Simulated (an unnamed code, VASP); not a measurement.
# Two plane-wave programs on Sr2BeTe3

```
Sr Be Te
1.0
     4.71223    0.00000    0.00000
    -2.35611    4.08091    0.00000
     0.00000    0.00000   12.69137
Sr Be Te
2 1 3
Direct
  0.33333 0.66667 0.48813
  0.66667 0.33333 0.86481
  0.00000 0.00000 0.17696
  0.00000 0.00000 0.98708
  0.33333 0.66667 0.23198
  0.66667 0.33333 0.61246
```

Alike in both runs: functional PBE; k mesh 6 × 6 × 2; occupations gaussian, width 0.1 eV; no spin polarisation.

The unnamed code relaxed the structure, and its values are those at the end. VASP's run is a single point on that final structure, the one shown.

|  | VASP | unnamed code |
| --- | --- | --- |
| version | VASP 6.6.1 | unnamed code |
| potentials or method | VASP PAW PBE potentials, release 64 (Sr_sv, Be, Te) | scalar-relativistic, plane waves, PAW |
| plane-wave cutoff (eV) | 520 | 420 |
| valence electrons in the cell | 40 | 70 |

```tsv
	VASP	unnamed code	unnamed code less VASP
gap on the k mesh at the Fermi level (eV)	1.48	1.48	+0.001
least direct gap on the mesh (eV)	1.48	1.48	+0.001
pressure (GPa)	0.0	-0.1	-0.08
rms of the force components (eV/Å)	0.016	0.014	-0.0024
```

With one functional, cell and mesh, what is left measures potentials, basis and numerics. VASP's potentials hold 40 valence electrons a cell and the unnamed code's 70, so a difference there can come from the potentials and not from the codes.

Spin-orbit coupling is off throughout.

Run times:

|  | unnamed code | VASP |
| --- | --- | --- |
| wall time | 65 s | not given |
| run on | 1 thread | 1 core |
| processor | Intel Xeon at 2.7 GHz | virtual AMD Turin |
| launch command | `dft run input.yaml --threads 1 --pin off --max-ram 2560MiB --backend cpu --events-out ev --progress --plain --runs-dir out` | `mpirun -np 1 vasp_std > vasp.out` |

Each time is that of a single run on a shared host, so it is rough. The unnamed code's time covers its whole relaxation, of 4 steps. The unnamed code was a development build.
